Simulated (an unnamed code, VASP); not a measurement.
## GeMo2: VASP beside the unnamed code

```
Ge Mo
1.0
     0.00000    3.00459    3.00459
     3.00459    0.00000    3.00459
     3.00459    3.00459    0.00000
Ge Mo
1 2
Direct
  0.00000 0.00000 0.00000
  0.25000 0.25000 0.25000
  0.75000 0.75000 0.75000
```

Alike in both runs: task relaxation of cell and atoms; functional PBE; k mesh 6 × 6 × 6; occupations gaussian, width 0.1 eV; no spin polarisation.

|  | VASP | unnamed code |
| --- | --- | --- |
| version | VASP 6.6.1 | unnamed code |
| potentials or method | VASP PAW PBE potentials, release 64 (Ge_d, Mo_sv) | scalar-relativistic, plane waves, PAW |
| plane-wave cutoff (eV) | 500 | 420 |
| valence electrons in the cell | 42 | 42 |

```tsv
	VASP	unnamed code	unnamed code less VASP
gap on the k mesh at the Fermi level, each at its own relaxed structure (eV)	none	none	-
relaxed volume (Å³/atom)	17.57	17.56	-0.012
relaxed length of the cell vector where the two differ most in proportion (Å)	4.209	4.208	-0.0009
```

A gap of «none» marks a metal or a gap that the smearing closes.

Run times:

|  | VASP | unnamed code |
| --- | --- | --- |
| wall time | not given | 4.8 s |
| run on | 1 core | 1 thread |
| processor | Intel Xeon 8481C | Arm Neoverse V2 |
| launch command | `mpirun -np 1 vasp_std > vasp.out` | `dft run input.yaml --threads 1 --pin off --max-ram 2560MiB --backend cpu --events-out ev --progress --plain --runs-dir out` |

Each time is that of a single run on a host shared with other jobs, which can slow it. The unnamed code's time covers its whole relaxation, of 4 steps. The unnamed code was a development build.
